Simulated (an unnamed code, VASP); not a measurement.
Au in VASP and in the unnamed code

```
Au
1.0
     2.73241    0.00000    0.00000
     0.00000    2.73241    0.00000
     0.00000    0.00000    2.73241
Au
1
Direct
  0.50000 0.50000 0.50000
```

Alike in both runs: functional PBE; k mesh 6 × 6 × 6; occupations gaussian, width 0.1 eV; no spin polarisation.

The unnamed code relaxed the structure, and its values are those at the end. VASP's run is a single point on that final structure, the one shown.

|  | VASP | unnamed code |
| --- | --- | --- |
| version | VASP 6.6.1 | unnamed code |
| potentials or method | VASP PAW PBE potentials, release 64 (Au), cutoff 500 eV | scalar-relativistic, plane waves, PAW |
| valence electrons in the cell | 11 | 19 |

```tsv
	VASP	unnamed code	unnamed code less VASP
gap on the k mesh at the Fermi level (eV)	none	none	-
pressure (GPa)	-0.1	0.0	+0.11
```

A gap of «none» marks a metal or a gap that the smearing closes. With one functional, cell and mesh, what is left measures potentials, basis and numerics. VASP's potentials hold 11 valence electrons a cell and the unnamed code's 19, so a difference there can come from the potentials and not from the codes.

The k mesh is coarse, so the values compare programs but aren't converged. Neither program's run includes spin-orbit coupling.

How long it took:

|  | VASP | unnamed code |
| --- | --- | --- |
| wall time | not given | 2.9 s |
| run on | 1 core | 2 threads |
| processor | Intel Xeon 6975P-C (Granite Rapids) | Arm Neoverse V2 |
| launch command | `mpirun -np 1 vasp_std > vasp.out` | `dft run input.yaml --threads 2 --pin off --max-ram 5120MiB --backend cpu --events-out ev --progress --plain --runs-dir out` |

Each time is that of a single run on a host shared with other jobs, which can slow it. The unnamed code's time covers its whole relaxation, of 7 steps. The unnamed code was a development build. These times show the scale of the cost.
